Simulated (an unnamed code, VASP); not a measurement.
**SiS2: VASP beside the unnamed code**

```
Si S
1.0
     6.16897    0.00000   -0.02659
     0.00000    7.70782    0.00000
    -1.39665    0.00000    5.65548
Si S
4 8
Direct
  0.12475 0.36477 0.62160
  0.87525 0.86477 0.87840
  0.87525 0.63523 0.37840
  0.12475 0.13523 0.12160
  0.22989 0.60979 0.51058
  0.77011 0.10979 0.98942
  0.77011 0.39021 0.48942
  0.22989 0.89021 0.01058
  0.25678 0.13665 0.49790
  0.74322 0.63665 0.00210
  0.74322 0.86335 0.50210
  0.25678 0.36335 0.99790
```

Alike in both runs: functional PBE; dispersion D3(BJ); k mesh 4 × 4 × 4; occupations gaussian, width 0.02 eV; no spin polarisation.

The unnamed code relaxed the structure, and its values are those at the end. VASP's run is a single point on that final structure, the one shown.

|  | VASP | unnamed code |
| --- | --- | --- |
| version | VASP 6.6.1 | unnamed code |
| potentials or method | VASP PAW PBE potentials, release 64 (Si, S), cutoff 520 eV | scalar-relativistic, plane waves, PAW |
| valence electrons in the cell | 64 | 64 |

```csv
,VASP,unnamed code,unnamed code less VASP
gap on the k mesh at the Fermi level (eV),2.99,2.97,-0.021
least direct gap on the mesh (eV),3.12,3.11,-0.016
pressure (GPa),-0.3,0.0,+0.25
rms of the force components (eV/Å),0.021,0.001,-0.0192
```

How long it took:

- unnamed code: 48 s of wall time on 2 threads (processor not recorded), started by `dft run input.yaml --threads 2 --pin off --max-ram 6144MiB --backend cpu --events-out ev --progress --plain --runs-dir out`.

Each run was timed once on a shared host, so it is rough. The unnamed code's time covers its whole relaxation, of 9 steps. The unnamed code was a development build. These times show the scale of the cost.
